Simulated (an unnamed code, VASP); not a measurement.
**Zn2SiN2 in VASP and in the unnamed code**

```
CELL_PARAMETERS angstrom
4.10521 0.00000 0.00000
-2.05261 3.55522 0.00000
0.00000 0.00000 4.80417
ATOMIC_POSITIONS crystal
Zn 0.33333 0.66667 0.50000
Zn 0.66667 0.33333 0.50000
Si 0.00000 0.00000 0.50000
N 0.33333 0.66667 0.00000
N 0.66667 0.33333 0.00000
```

Alike in both runs: task single point; functional PBE; k mesh 6 × 6 × 4; occupations gaussian, width 0.1 eV; collinear spin.

```csv
,VASP,unnamed code
version,VASP 6.6.1,unnamed code
potentials or method,"VASP PAW PBE potentials, release 64 (Zn, Si, N)","scalar-relativistic, plane waves, PAW"
plane-wave cutoff (eV),600,420
valence electrons in the cell,38,38
```

VASP gave:

| Property | Result |
| --- | --- |
| gap on the k mesh at the Fermi level (eV) | none |
| pressure (GPa) | 2.0 |
| traceless stress, the component that is largest in VASP (GPa) | -18.36 |
| net moment per atom (μB) | 0.00 |

Problem. Which values does the unnamed code return?

Solution. gap on the k mesh at the Fermi level (eV): none; pressure (GPa): 1.8; traceless stress, the component that is largest in VASP (GPa): -18.18; net moment per atom (μB): 0.00.

A gap of «none» marks a metal or a gap that the smearing closes. With one functional, cell and mesh, what is left measures potentials, basis and numerics. The unnamed code's warnings: seeded moment not kept.

Run times:

|  | VASP | unnamed code |
| --- | --- | --- |
| wall time | not given | 7.4 s |
| run on | 1 core | 1 thread |
| processor | Intel Xeon 8259CL | Arm Neoverse V2 |
| launch command | `mpirun -np 1 vasp_std > vasp.out` | `dft run input.yaml --threads 1 --pin off --max-ram 2560MiB --backend cpu --events-out ev --progress --plain --runs-dir out` |

Each run was timed once on a shared host, so it is rough. A time includes anything else that the run computed. The unnamed code was a development build. These times show the scale of the cost.
